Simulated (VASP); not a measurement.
# WS2 in VASP: notebook

The runs below take WS2 through single point, relaxation of the atoms, with PBE+D3(BJ).

Everything below comes from runs of VASP 6.6.1. Logs are shortened: lines on timing, memory, paths and dates and some standing lists are left out, and cuts for length are marked.

**1. The cell of the first run**

The cell holds a slab with vacuum, 3 atoms: a = 2.939 Å, b = 2.939 Å, c = 15.415 Å, α = 90.00°, β = 90.00°, γ = 120.00°.

**2. Single point, PBE+D3(BJ)**

The input, INCAR:

```
SYSTEM = WS2
  ALGO = Normal
  EDIFF = 1E-7
  ENCUT = 520
  GGA = PE
  ISIF = 2
  ISMEAR = 0
  IVDW = 12
  LASPH = .TRUE.
  LCHARG = .FALSE.
  LREAL = .FALSE.
  LWAVE = .FALSE.
  NBANDS = 20
  NELM = 60
  PREC = Accurate
  SIGMA = 0.05
```

The input, KPOINTS:

```
k-points
0
G
  12 12 2
  0 0 0
```

The input, POSCAR:

```
WS2
1.0
    2.9387000000      0.0000000000      0.0000000000
   -1.4693500000      2.5449888541      0.0000000000
    0.0000000000      0.0000000000     15.4153000000
W S
1 2
Direct
    0.3333333333      0.6666666667      0.0000000000
    0.6666666667      0.3333333333      0.8922222138
    0.6666666667      0.3333333333      0.1077777862
```

Potentials or basis: VASP PAW PBE potentials, release 64 (W_sv, S).

Started as:

```console
$ cat potpaw_PBE.64/W_sv/POTCAR potpaw_PBE.64/S/POTCAR > POTCAR
$ mpirun -np 1 vasp_std > vasp.out
```

OUTCAR:

```text
SYSTEM = WS2
   EDIFF = 1E-7
   ENCUT = 520
   GGA = PE
   ISIF = 2
   ISMEAR = 0
   IVDW = 12
   LASPH = .TRUE.
   LREAL = .FALSE.
   NELM = 60
   PREC = Accurate
 IVDW          = 12

 ion  position               nearest neighbor table
   1  0.333  0.667  0.000-   2 2.37   3 2.37   2 2.37   3 2.37   2 2.37   3 2.37
   2  0.667  0.333  0.892-   1 2.37   1 2.37   1 2.37
   3  0.667  0.333  0.108-   1 2.37   1 2.37   1 2.37

  LATTYP: Found a hexagonal cell.
 ALAT       =     2.9387000000
 C/A-ratio  =     5.2456188110

  Lattice vectors:

 A1 = (   2.9387000000,   0.0000000000,   0.0000000000)
 A2 = (  -1.4693500000,   2.5449888541,   0.0000000000)
 A3 = (   0.0000000000,   0.0000000000,  15.4153000000)

Analysis of symmetry for initial positions (statically):
=====================================================================
 Subroutine PRICEL returns:
 Original cell was already a primitive cell.

 Routine SETGRP: Setting up the symmetry group for a
 hexagonal supercell.

 Subroutine GETGRP returns: Found 12 space group operations
 (whereof 12 operations were pure point group operations)
 out of a pool of 24 trial point group operations.

The static configuration has the point symmetry D_3h.

Analysis of symmetry for dynamics (positions and initial velocities):
=====================================================================
 Subroutine PRICEL returns:
 Original cell was already a primitive cell.

 Routine SETGRP: Setting up the symmetry group for a
 hexagonal supercell.

 Subroutine GETGRP returns: Found 12 space group operations
 (whereof 12 operations were pure point group operations)
 out of a pool of 24 trial point group operations.

The dynamic configuration has the point symmetry D_3h.

 Subroutine INISYM returns: Found 12 space group operations
 (whereof 12 operations are pure point group operations),
 and found     1 'primitive' translations

----------------------------------------------------------------------------------------

                                     Primitive cell

  volume of cell :     115.2904

  direct lattice vectors                    reciprocal lattice vectors
     2.938700000  0.000000000  0.000000000     0.340286521  0.196464515  0.000000000
    -1.469350000  2.544988854  0.000000000     0.000000000  0.392929029  0.000000000
     0.000000000  0.000000000 15.415300000     0.000000000  0.000000000  0.064870616

  length of vectors
     2.938700000  2.938700000 15.415300000     0.392929029  0.392929029  0.064870616

  position of ions in fractional coordinates (direct lattice)
     0.333333333  0.666666667  0.000000000
     0.666666667  0.333333333  0.892222214
     0.666666667  0.333333333  0.107777786

  ion indices of the primitive-cell ions
   primitive index   ion index
                 1           1
                 2           2
                 3           3

----------------------------------------------------------------------------------------

 KPOINTS: k-points

Automatic generation of k-mesh.
 Grid dimensions read from file:
 generate k-points for:   12   12    2

 Generating k-lattice:

  Cartesian coordinates                     Fractional coordinates (reciprocal lattice)
     0.028357210  0.016372043  0.000000000     0.083333333  0.000000000  0.000000000
     0.000000000  0.032744086  0.000000000     0.000000000  0.083333333  0.000000000
     0.000000000  0.000000000  0.032435308     0.000000000  0.000000000  0.500000000

  Length of vectors
     0.032744086  0.032744086  0.032435308

  Shift w.r.t. Gamma in fractional coordinates (k-lattice)
     0.000000000  0.000000000  0.000000000

 Subroutine IBZKPT returns following result:
 ===========================================

 Found     38 irreducible k-points:

 Following reciprocal coordinates:
            Coordinates               Weight
  0.000000  0.000000  0.000000      1.000000
  0.083333  0.000000  0.000000      6.000000
  0.166667 -0.000000  0.000000      6.000000
  0.250000  0.000000  0.000000      6.000000
  0.333333  0.000000  0.000000      6.000000
  0.416667  0.000000  0.000000      6.000000
[... 16 lines left out ...]
  0.250000  0.000000  0.500000      6.000000
  0.333333  0.000000  0.500000      6.000000
 [... further k-points ...]
   k-points           NKPTS =     38   k-points in BZ     NKDIM =     38   number of bands    NBANDS=     20
   number of dos      NEDOS =    301   number of ions     NIONS =      3
   total plane-waves  NPLWV =  69120
   dimension x,y,z NGX =    24 NGY =   24 NGZ =  120
   dimension x,y,z NGXF=    48 NGYF=   48 NGZF=  240
   ions per type =               1   2
   NGX,Y,Z   is equivalent  to a cutoff of  13.58, 13.58, 12.94 a.u.
   NGXF,Y,Z  is equivalent  to a cutoff of  27.15, 27.15, 25.88 a.u.
 SYSTEM =  WS2
   PREC   = accura    normal or accurate (medium, high low for compatibility)
   ISTART =      0    job   : 0-new  1-cont  2-samecut
   ICHARG =      2    charge: 1-file 2-atom 10-const
   ISPIN  =      1    spin polarized calculation?
   LNONCOLLINEAR =      F non collinear calculations
   LSORBIT =      F    spin-orbit coupling
   LASPH  =      T    aspherical Exc in radial PAW
   ENCUT  =  520.0 eV  38.22 Ry    6.18 a.u.   5.46  5.46 28.66*2*pi/ulx,y,z
   NELM   =     60;   NELMIN=  2; NELMDL= -5     # of ELM steps
   EDIFF  = 0.1E-06   stopping-criterion for ELM
   LREAL  =      F    real-space projection
   EDIFFG = 0.1E-05   stopping-criterion for IOM
   NSW    =      0    number of steps for IOM
   IBRION =     -1    ionic relax: 0-MD 1-quasi-New 2-CG
   NFREE  =      0    steps in history (QN), initial steepest desc. (CG)
   ISIF   =      2    stress and relaxation
   ISYM   =      2    0-nonsym 1-usesym 2-fastsym
   POTIM  = 0.5000    time-step for ionic-motion
   TEBEG  =    0.0;   TEEND  =   0.0 temperature during run
   PSTRESS=    0.0 pullay stress
   NELECT =      26.0000    total number of electrons
   NUPDOWN=      -1.0000    fix difference up-down
   EMIN   =  10.00;   EMAX   =-10.00  energy-range for DOS
   EFERMI =   0.00;   METHOD = LEGACY
   ISMEAR =     0;   SIGMA  =   0.05  broadening in eV -4-tet -1-fermi 0-gaus
   EFERMI_NEDOS =   21; number of points for ismear=-14 and -15
   IALGO  =     38    algorithm
   IMIX   =      4    mixing-type and parameters
     AMIX     =   0.40;   BMIX     =  1.00
     AMIX_MAG =   1.60;   BMIX_MAG =  1.00
  volume/ion in A,a.u.               =      38.43       259.34
  Fermi-wavevector in a.u.,A,eV,Ry     =   0.996479  1.883073 13.510188  0.992971
  Thomas-Fermi vector in A             =   2.128570
   LORBIT       =      0    0 simple, 1 ext, 2 COOP (PROOUT), +10 PAW based schemes
   GGA     = PE    functional components
   LHFCALC =     F    Hartree Fock is set to
   AEXX    =    0.0000 exact exchange contribution
   IVDW    =    12    specifies the selected vdW correction
   LEPSILON=     F    determine dielectric tensor
   LRPA    =     F    only Hartree local field effects (RPA)
 non-spin polarized calculation
 Gauss-broadening in eV      SIGMA  =   0.05
  energy-cutoff  :      520.00
  volume of cell :      115.29
 maximum number of plane-waves:      3178
 NGX is ok and might be reduce to    24
   NGX = 11   NGY = 11   NGZ = 57

 number of electron      26.0000001 magnetization

 Free energy of the ion-electron system (eV)
  ---------------------------------------------------
  ext. energy  EPLUGINS =         0.00000000
  ---------------------------------------------------
  free energy    TOTEN  =       -22.97223065 eV

  energy without entropy =      -22.97223065  energy(sigma->0) =      -22.97223065

 E-fermi :   0.4582     XC(G=0):  -5.4309

 val. band max:        0.2085485911   @ k =   0.3333   0.3333   0.0000
 cond. band min:       1.7287224879   @ k =   0.1667   0.1667   0.0000
 fundamental gap:      1.5201738968
 Fermi energy:         0.4582180226

 k-point     1 :       0.0000    0.0000    0.0000
  band No.  band energies     occupation
      1     -73.4680      2.00000
      2     -37.9124      2.00000
      3     -37.4111      2.00000
      4     -37.4111      2.00000
      5     -15.3290      2.00000
      6     -13.7959      2.00000
[... 12 lines left out ...]
     19       5.3969      0.00000
     20       6.8288      0.00000

 k-point     2 :       0.0833    0.0000    0.0000
  band No.  band energies     occupation
      1     -73.4646      2.00000
      2     -37.9031      2.00000
      3     -37.4624      2.00000
      4     -37.4227      2.00000
      5     -15.1781      2.00000
      6     -13.7241      2.00000
[... 12 lines left out ...]
     19       5.5757      0.00000
     20       7.0620      0.00000

 k-point     3 :       0.1667   -0.0000    0.0000
  band No.  band energies     occupation
      1     -73.4554      2.00000
      2     -37.8774      2.00000
      3     -37.6006      2.00000
      4     -37.4542      2.00000
      5     -14.7452      2.00000
      6     -13.5174      2.00000
[... 12 lines left out ...]
     19       6.0795      0.00000
     20       7.4878      0.00000

 k-point     4 :       0.2500    0.0000    0.0000
  band No.  band energies     occupation
      1     -73.4427      2.00000
      2     -37.8422      2.00000
      3     -37.7849      2.00000
      4     -37.4970      2.00000
      5     -14.0874      2.00000
      6     -13.2051      2.00000
[... 12 lines left out ...]
     19       6.7869      0.00000
     20       7.7972      0.00000

 k-point     5 :       0.3333    0.0000    0.0000
  band No.  band energies     occupation
      1     -73.4300      2.00000
      2     -37.9645      2.00000
      3     -37.8067      2.00000
      4     -37.5393      2.00000
      5     -13.3058      2.00000
      6     -12.8463      2.00000
[... 12 lines left out ...]
     19       7.3350      0.00000
     20       7.7869      0.00000

 k-point     6 :       0.4167    0.0000    0.0000
  band No.  band energies     occupation
      1     -73.4207      2.00000
      2     -38.0931      2.00000
      3     -37.7806      2.00000
      4     -37.5701      2.00000
      5     -12.5886      2.00000
      6     -12.5412      2.00000
[... 12 lines left out ...]
     19       7.5493      0.00000
     20       8.1400      0.00000

 k-point     7 :       0.5000    0.0000    0.0000
  band No.  band energies     occupation
      1     -73.4172      2.00000
      2     -38.1395      2.00000
      3     -37.7710      2.00000
      4     -37.5814      2.00000
      5     -12.4173      2.00000
      6     -12.2704      2.00000
[... 12 lines left out ...]
     19       7.7301      0.00000
     20       8.2123      0.00000
[... 277 lines left out ...]
 k-point    20 :       0.0000    0.0000    0.5000
  band No.  band energies     occupation
      1     -73.4680      2.00000
      2     -37.9124      2.00000
      3     -37.4111      2.00000
      4     -37.4111      2.00000
      5     -15.3290      2.00000
      6     -13.7959      2.00000
[... 12 lines left out ...]
     19       5.3603      0.00000
     20       6.9952      0.00000

 k-point    21 :       0.0833    0.0000    0.5000
  band No.  band energies     occupation
      1     -73.4646      2.00000
      2     -37.9031      2.00000
      3     -37.4624      2.00000
      4     -37.4227      2.00000
      5     -15.1781      2.00000
      6     -13.7241      2.00000
[... 12 lines left out ...]
     19       5.5622      0.00000
     20       7.1622      0.00000

 k-point    22 :       0.1667   -0.0000    0.5000
  band No.  band energies     occupation
      1     -73.4553      2.00000
      2     -37.8774      2.00000
      3     -37.6006      2.00000
      4     -37.4542      2.00000
      5     -14.7452      2.00000
      6     -13.5174      2.00000
[... 12 lines left out ...]
     19       6.0283      0.00000
     20       7.6300      0.00000

 k-point    23 :       0.2500    0.0000    0.5000
  band No.  band energies     occupation
      1     -73.4427      2.00000
      2     -37.8422      2.00000
      3     -37.7849      2.00000
      4     -37.4970      2.00000
      5     -14.0874      2.00000
      6     -13.2051      2.00000
[... 12 lines left out ...]
     19       6.6580      0.00000
     20       8.1802      0.00000

 k-point    24 :       0.3333    0.0000    0.5000
  band No.  band energies     occupation
      1     -73.4300      2.00000
      2     -37.9645      2.00000
      3     -37.8067      2.00000
      4     -37.5394      2.00000
      5     -13.3058      2.00000
      6     -12.8463      2.00000
[... 12 lines left out ...]
     19       7.2438      0.00000
     20       8.0154      0.00000

 [... further k-points ...]

------------------------ aborting loop because EDIFF is reached ----------------------------------------

 Edisp (eV)   -1.06647

 E8    (eV) :    -0.4783

  FORCE on cell =-STRESS in cart. coord.  units (eV):
  Direction    XX          YY          ZZ          XY          YZ          ZX
  --------------------------------------------------------------------------------------
  -------------------------------------------------------------------------------------
  Total       8.06634     8.06634    -0.04946    -0.00000     0.00000     0.00000
  in kB     112.09699   112.09699    -0.68738    -0.00000     0.00000     0.00000
  external pressure =       74.50 kB  Pullay stress =        0.00 kB

 VOLUME and BASIS-vectors are now :
 -----------------------------------------------------------------------------
  energy-cutoff  :      520.00
  volume of cell :      115.29
      direct lattice vectors                 reciprocal lattice vectors
     2.938700000  0.000000000  0.000000000     0.340286521  0.196464515  0.000000000
    -1.469350000  2.544988854  0.000000000     0.000000000  0.392929029  0.000000000
     0.000000000  0.000000000 15.415300000     0.000000000  0.000000000  0.064870616

 POSITION                                       TOTAL-FORCE (eV/Angst)
 -----------------------------------------------------------------------------------
     -0.00000      1.69666      0.00000         0.000000      0.000000      0.000000
      1.46935      0.84833     13.75387        -0.000000     -0.000000     -0.000550
      1.46935      0.84833      1.66143        -0.000000      0.000000      0.000550
 -----------------------------------------------------------------------------------
    total drift:                                0.000000     -0.000000     -0.000000

  FREE ENERGIE OF THE ION-ELECTRON SYSTEM (eV)
  ---------------------------------------------------
  free  energy   TOTEN  =       -24.0386975591 eV

  energy  without entropy=      -24.0386975591  energy(sigma->0) =      -24.03869756
```

Wall time 56 s (1 thread of Intel Xeon 6975P-C (Granite Rapids), shared host); peak memory 0.29 GiB.

Results:

```
Free energy                : -24.0387 eV
Band gap on the k mesh     : 1.52 eV, indirect (least direct gap 2.31 eV)
Dispersion energy per atom : -0.355 eV
```

Caveat: spin-orbit coupling is left out, which moves the levels of the heavy elements.

**3. Relaxation of the atoms, PBE+D3(BJ)**

This run uses another cell than the first one, of 53.39 Å³/atom, 1.389 times its volume.

The input, INCAR:

```
PREC = Accurate ; ENCUT = 450
EDIFF = 1E-7 ; ISMEAR = 0
SIGMA = 0.05 ; LREAL = False
LASPH = True ; NELM = 120
ALGO = Normal ; ISIF = 2
LWAVE = False ; LCHARG = False
GGA = PE ; IVDW = 12
IBRION = 2 ; NSW = 50
EDIFFG = -0.01 ; GGA_COMPAT = False
NELMIN = 4
```

The input, KPOINTS:

```
Automatic mesh
0
Gamma
  12 12 2
```

The input, POSCAR:

```
WS2
1.0
    3.3811000000      0.0000000000      0.0000000000
   -1.6905500000      2.9281184927      0.0000000000
    0.0000000000      0.0000000000     16.1776000000
W S
1 2
Direct
    0.3333333333      0.6666666667      0.0000000000
    0.6666666667      0.3333333333      0.9069649217
    0.6666666667      0.3333333333      0.0930350783
```

Potentials or basis: VASP PAW PBE potentials, release 64 (W_sv, S).

Started as:

```console
$ cat potpaw_PBE.64/W_sv/POTCAR potpaw_PBE.64/S/POTCAR > POTCAR
$ mpirun -np 1 vasp_std > vasp.out
```

It took 2.9 min on 1 thread of Intel Xeon 8259CL, shared host; peak memory 0.29 GiB.

Results (log left out):

* Free energy: -24.1763 eV
* Largest force after relaxing: 0.004 eV/Å
* Band gap on the k mesh: 0.52 eV, indirect (least direct gap 1.19 eV)
* Dispersion energy per atom: -0.273 eV

Forces on the atoms (eV/Å):
```
W    0.000  0.000  0.000
S    0.000  0.000  0.004
S    0.000  0.000 -0.004
```

Final structure:
```yaml
crystal:
  lattice:
    - [3.38110, 0.00000, 0.00000]
    - [-1.69055, 2.92812, 0.00000]
    - [0.00000, 0.00000, 16.17760]
  atoms:
    - { symbol: W, position: [0.33333, 0.66667, 0.00000] }
    - { symbol: S, position: [0.66667, 0.33333, 0.90696] }
    - { symbol: S, position: [0.66667, 0.33333, 0.09304] }
```

Levels at points of the mesh, in eV from the valence-band top:
```csv
k point,band 11,band 12,band 13,band 14,band 15,band 16
"(0.00, 0.00, 0.00)",-2.53,-1.95,0.00,1.95,1.95,2.28
"(0.50, 0.00, 0.00)",-2.29,-2.11,-1.25,1.57,1.88,3.30
"(0.00, 0.00, 0.50)",-2.53,-1.95,0.00,1.95,1.95,2.28
"(0.50, 0.00, 0.50)",-2.29,-2.11,-1.25,1.57,1.88,3.30
```

Caveat: the relaxation stopped at its first step, so nothing moved; spin-orbit coupling is left out, which moves the levels of the heavy elements.
